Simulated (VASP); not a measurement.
Set up this calculation in VASP 6.6.1, as the native input.

| Property | Result |
| --- | --- |
| Task | single point |
| Functional | PBE |
| Potentials or basis | VASP PAW PBE potentials, release 64 (Al, In_d) |
| Cutoff | 500 eV |
| k mesh | 3 × 3 × 3 |
| Occupations | gaussian, width 0.2 eV |
| Spin | no spin polarisation |
| Dipole correction | no |
| Further INCAR settings | ALGO = Normal; EDIFF = 1e-06; NBANDS = 57 |

The structure of AlIn7 lies in POSCAR:

```
AlIn7
1.0
   -3.7442100627      3.7442100627      3.7442100627
    3.7442100627     -3.7442100627      3.7442100627
    3.7442100627      3.7442100627     -3.7442100627
Al In
1 7
Direct
    0.0000000000      0.0000000000      0.0000000000
    0.0000000000      0.5000000000      0.5000000000
    0.5000000000      0.5000000000      0.0000000000
    0.5000000000      0.0000000000      0.5000000000
    0.0000000000      0.0000000000      0.5000000000
    0.0000000000      0.5000000000      0.0000000000
    0.5000000000      0.0000000000      0.0000000000
    0.5000000000      0.5000000000      0.5000000000
```

The cell was generated, and may not be a known phase.

One way to write it, as run:

INCAR

```
PREC = Accurate
ENCUT = 500
EDIFF = 1E-6
ISMEAR = 0
SIGMA = 0.2
LREAL = False
LASPH = True
NELM = 120
ALGO = Normal
ISIF = 2
LWAVE = False
LCHARG = False
GGA = PE
NBANDS = 57
GGA_COMPAT = False
```

KPOINTS

```
regular mesh
0
Gamma
  3 3 3
```

Potentials or basis: VASP PAW PBE potentials, release 64 (Al, In_d).

Launch:

```console
$ cat potpaw_PBE.64/Al/POTCAR potpaw_PBE.64/In_d/POTCAR > POTCAR
$ mpirun -np 1 vasp_std > vasp.out
```

Results of the run:

```
Pressure               : -0.4 GPa
Band gap on the k mesh : zero (bands 47 and 48 overlap by 4.48 eV)
```

Caveat: the k points lie up to 0.40 Å⁻¹ apart, too coarse for converged energies and pressures of a metal; spin-orbit coupling is left out, which moves the levels of the heavy elements.

Run time: 64 s on 1 thread of Intel Xeon 8481C, on a shared host, peak memory 0.33 GiB.
